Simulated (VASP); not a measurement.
Here is a VASP 6.6.1 calculation.

INCAR

```
SYSTEM = Ga2SbN3
  PREC = Accurate
  ENCUT = 600
  EDIFF = 1E-6
  ISMEAR = 0
  SIGMA = 0.15
  LREAL = .False.
  LASPH = .True.
  NELM = 120
  ALGO = Normal
  ISIF = 2
  LWAVE = .False.
  LCHARG = .False.
  GGA = PE
  NBANDS = 32
  GGA_COMPAT = .False.
```

KPOINTS

```
regular mesh
0
Gamma
  3 3 3
  0 0 0
```

File POSCAR:

```
Ga2SbN3
1.0
    1.5330950762     -8.0203639203      0.0000000000
    1.5330950762      8.0203639203      0.0000000000
    0.0000000000      0.0000000000      3.3940674319
Ga Sb N
2 1 3
Direct
    0.1619233941      0.8380766059      0.5000000000
    0.8380766059      0.1619233941      0.5000000000
    0.0000000000      0.0000000000      0.0000000000
    0.5000000000      0.5000000000      0.5000000000
    0.2810427061      0.7189572939      0.0000000000
    0.7189572939      0.2810427061      0.0000000000
```

Potentials or basis: VASP PAW PBE potentials, release 64 (Ga_d, Sb, N).

Command:

```console
$ cat potpaw_PBE.64/Ga_d/POTCAR potpaw_PBE.64/Sb/POTCAR potpaw_PBE.64/N/POTCAR > POTCAR
$ mpirun -np 1 vasp_std > vasp.out
```

Task: Estimate the pressure.

Result: 0.0 GPa.

Task: Estimate the band gap on the k mesh.

Result: 0.06 eV (least direct gap 0.56 eV).

Task: What does it give for the largest force?

Result: 0.055 eV/Å.

Stress tensor (GPa, compression positive):
```
-0.45  0.00  0.00
 0.00  0.31  0.00
 0.00  0.00  0.25
```

Caveat: the k points lie up to 0.70 Å⁻¹ apart; the smearing spreads over this small gap; semilocal functionals underestimate gaps, and a narrow one can read as zero; spin-orbit coupling is left out, which moves the levels of the heavy elements. A k mesh can miss the band edges.

Timing: the PBE single point behind this (6 atoms in its input) took 66 s on one MPI rank of Intel Xeon (Emerald Rapids). The host was shared with other jobs, which can slow a run.
